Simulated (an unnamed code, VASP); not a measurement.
# Al3B2N in VASP and in the unnamed code

The input INCAR:

```
ALGO     = Normal         # electronic algorithm
EDIFF    = 1E-6           # SCF threshold, eV
EDIFFG   = -0.04          # ionic threshold
ENCUT    = 600            # plane-wave cutoff, eV
GGA      = PE             # functional
IBRION   = 2              # ionic algorithm
ISIF     = 3              # what is computed and relaxed
ISMEAR   = 0              # smearing method
LASPH    = True           # aspherical terms in the spheres
LCHARG   = False          # write CHGCAR
LREAL    = False          # projectors in reciprocal space
LWAVE    = False          # write WAVECAR
NELM     = 100            # most SCF steps
NSW      = 90             # ionic steps
PREC     = Accurate       # precision mode
SIGMA    = 0.1            # smearing width, eV
```

KPOINTS

```
k-points
0
Gamma
  6 6 4
```

File POSCAR:

```
Al3B2N
1.0
    3.8388603400      0.0000000000      0.0000000000
   -1.9194301700      3.3245505700      0.0000000000
    0.0000000000      0.0000000000      6.3103724500
Al B N
3 2 1
Direct
    0.3333333300      0.6666666700      0.0000000000
    0.6666666700      0.3333333300      0.0000000000
    0.0000000000      0.0000000000      0.0000000000
    0.0000000000      0.0000000000      0.2966334100
    0.0000000000      0.0000000000      0.7033665900
    0.0000000000      0.0000000000      0.5000000000
```

Input for the unnamed code:

```yaml
crystal:
  lattice:
    - [3.83886034, 0.0, 0.0]
    - [-1.91943017, 3.32455057, 0.0]
    - [0.0, 0.0, 6.31037245]
  atoms:
    - { symbol: Al, position: [0.33333333, 0.66666667, 0.0] }
    - { symbol: Al, position: [0.66666667, 0.33333333, 0.0] }
    - { symbol: Al, position: [0.0, 0.0, 0.0] }
    - { symbol: B, position: [0.0, 0.0, 0.29663341] }
    - { symbol: B, position: [0.0, 0.0, 0.70336659] }
    - { symbol: "N", position: [0.0, 0.0, 0.5] }
basis:
  ecutwfc: 420
kpoints:
  mp_grid: { grid: [6, 6, 4] }
hamiltonian:
  xc: pbe
scf:
  occupations: { method: gaussian, width: 0.1 }
  lower_state_search: "off"
output:
  forces: true
  stress: true
  eigenvalues: true
relax:
  adjacent_minimum: "off"
  f_tol: 0.04
  max_steps: 70
  cell: { stress_tol: 0.4 }
```

Alike in both runs: task relaxation of cell and atoms; functional PBE; k mesh 6 × 6 × 4; occupations gaussian, width 0.1 eV; no spin polarisation.

```csv
,VASP,unnamed code
version,VASP 6.6.1,unnamed code
potentials or method,"VASP PAW PBE potentials, release 64 (Al, B, N), cutoff 600 eV","scalar-relativistic, plane waves, PAW"
valence electrons in the cell,20,20
```

```tsv
	VASP	unnamed code	unnamed code less VASP
gap on the k mesh at the Fermi level, each at its own relaxed structure (eV)	none	none	-
relaxed volume (Å³/atom)	21.60	21.97	+0.371
relaxed cell length with the largest relative difference (Å)	4.724	4.760	+0.0365
```

A gap of «none» marks a metal or a gap that the smearing closes.

Noted on VASP's run: the volume moved by over 15 %.

How long it took:

- unnamed code: 24 s of wall time on 1 thread of an Arm Neoverse V2, started by `dft run input.yaml --threads 1 --pin off --max-ram 2560MiB --backend cpu --events-out ev --progress --plain --runs-dir out`.

Each run was timed once on a host shared with other jobs, which can slow it. The unnamed code's time covers its whole relaxation, of 11 steps. The unnamed code was a development build. These times show the scale of the cost.
